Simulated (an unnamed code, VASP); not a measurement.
**Two plane-wave programs on CeTi**

Contents of INCAR:

```
SYSTEM = CeTi
PREC = Accurate
ENCUT = 500
EDIFF = 1E-6
ISMEAR = -1
SIGMA = 0.1
LREAL = .FALSE.
LASPH = .TRUE.
NELM = 200
ALGO = Normal
ISIF = 2
LWAVE = .FALSE.
LCHARG = .FALSE.
GGA = PE
NBANDS = 19
GGA_COMPAT = .FALSE.
LMAXMIX = 6
```

The input KPOINTS:

```
Automatic mesh
0
G
  5 5 5
  0 0 0
```

POSCAR

```
CeTi
1.0
    3.6287140000      0.0000000000      0.0000000000
    0.0000000000      3.6287140000      0.0000000000
    0.0000000000      0.0000000000      3.6287140000
Ce Ti
1 1
Direct
    0.0000000000      0.0000000000      0.0000000000
    0.5000000000      0.5000000000      0.5000000000
```

Input for the unnamed code:

```yaml
crystal:
  lattice:
    - [3.628714, 0.0, 0.0]
    - [0.0, 3.628714, 0.0]
    - [0.0, 0.0, 3.628714]
  atoms:
    - { symbol: Ce, position: [0.0, 0.0, 0.0] }
    - { symbol: Ti, position: [0.5, 0.5, 0.5] }
  symmetry: { tolerance: 0.0003 }
kpoints:
  mp_grid: { grid: [5, 5, 5], shift: [0, 0, 0] }
magnetization:
  spin_polarized: false
scf:
  occupations: { method: fermi_dirac }
hamiltonian:
  pseudopotentials: { kind: paw }
  xc: pbe
basis:
  ecutwfc: 420
output:
  forces: true
  stress: true
  eigenvalues: true
  write_density: true
  write_potential: true
  elf: true
  volumetric_format: npy
```

Alike in both runs: task single point; functional PBE; k mesh 5 × 5 × 5; no spin polarisation.

```csv
,VASP,unnamed code
version,VASP 6.6.1,unnamed code
potentials or method,"VASP PAW PBE potentials, release 64 (Ce, Ti_sv), cutoff 500 eV",PAW plane waves
occupations,"fermi-dirac, width 0.1 eV",fermi-dirac
valence electrons in the cell,24,24
```

```csv
,VASP,unnamed code,unnamed code less VASP
gap on the k mesh at the Fermi level (eV),none,none,-
pressure (GPa),-1.9,-1.7,+0.20
```

A gap of «none» marks a metal or a gap that the smearing closes.

Neither program's run includes spin-orbit coupling.

Cost of the runs:

|  | unnamed code | VASP |
| --- | --- | --- |
| wall time | 1.1 s | not given |
| run on | 1 thread | 1 core |
| processor | Arm Neoverse V2 | Intel Xeon Platinum 8259CL (Skylake/Cascade Lake) |
| launch command | `dft run input.yaml --threads 1 --pin off --max-ram 2560MiB --backend cpu --events-out ev --progress --plain --runs-dir out` | `mpirun -np 1 vasp_std > vasp.out` |

Each run was timed once on a shared host, so it is rough. A time includes anything else that the run computed. The unnamed code was a development build. These times show the scale of the cost.
